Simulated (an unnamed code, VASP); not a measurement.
# CdTe in VASP and in the unnamed code

Contents of INCAR:

```
SYSTEM = CdTe
ALGO = Normal
EDIFF = 1E-6
ENCUT = 500
GGA = PS
GGA_COMPAT = .False.
ISIF = 2
ISMEAR = 0
LASPH = .True.
LCHARG = .False.
LREAL = .False.
LWAVE = .False.
NBANDS = 16
NELM = 120
PREC = Accurate
SIGMA = 0.05
```

KPOINTS

```
k-points
0
Gamma
  8 8 8
  0 0 0
```

POSCAR

```
CdTe
1.0
    0.0000000000      3.2178757591      3.2178757591
    3.2178757591      0.0000000000      3.2178757591
    3.2178757591      3.2178757591      0.0000000000
Cd Te
1 1
Direct
   -0.0135601258      0.0135601258     -0.0135601258
    0.7619463008      0.7380536992      0.7619463008
```

Input for the unnamed code:

```yaml
crystal:
  lattice:
    - [0.0, 3.2178757591, 3.2178757591]
    - [3.2178757591, 0.0, 3.2178757591]
    - [3.2178757591, 3.2178757591, 0.0]
  atoms:
    - { symbol: Cd, position: [-0.0135601258, 0.0135601258, -0.0135601258] }
    - { symbol: Te, position: [0.7619463008, 0.7380536992, 0.7619463008] }
basis:
  ecutwfc: 420
kpoints:
  mp_grid: { grid: [8, 8, 8] }
hamiltonian:
  xc: pbesol
  pseudopotentials: { kind: paw, paw: { folder: soft_1 } }
scf:
  occupations: { method: gaussian, width: 0.05 }
output:
  forces: true
  stress: true
  eigenvalues: true
```

Change from the starting cell: mode 6 frozen in at -0.088 Å, equal normal strain along x, y and z -0.0083.

Alike in both runs: task single point; functional PBEsol; k mesh 8 × 8 × 8; occupations gaussian, width 0.05 eV; no spin polarisation.

|  | VASP | unnamed code |
| --- | --- | --- |
| version | VASP 6.6.1 | unnamed code |
| potentials or method | VASP PAW PBE potentials, release 64 (Cd, Te), cutoff 500 eV | scalar-relativistic, plane waves, PAW |
| valence electrons in the cell | 18 | 36 |

The unnamed code gave:

* gap on the k mesh at the Fermi level (eV): 0.65
* least direct gap on the mesh (eV): 0.65
* pressure (GPa): 1.5
* traceless stress, the component that is largest in VASP (GPa): 2.63
* rms of the force components (eV/Å): 0.448

Q: What did VASP give for the same quantities?

A: gap on the k mesh at the Fermi level (eV): 0.65; least direct gap on the mesh (eV): 0.65; pressure (GPa): 1.7; traceless stress, the component that is largest in VASP (GPa): 2.70; rms of the force components (eV/Å): 0.457.

VASP's potentials were made for PBE, not for PBEsol, and the unnamed code warns of the same on its side. Atom by atom the forces differ by 0.009 eV/Å (rms over components). The functional is the same, so the differences come from potentials, cutoffs and numerics. VASP's potentials hold 18 valence electrons a cell and the unnamed code's 36, so a difference there can come from the potentials and not from the codes.

Neither program's run includes spin-orbit coupling.

Time and hardware:

- unnamed code: 3.9 s of wall time on 1 thread of an AMD EPYC 9R45 (Zen 5), started by `dft run input.yaml --threads 1 --pin off --max-ram 2048MiB --backend cpu --events-out ev --progress --plain --runs-dir out`.

Each run was timed once on a shared host, so it is rough. A time includes anything else that the run computed. The unnamed code was a development build. These times show the scale of the cost.
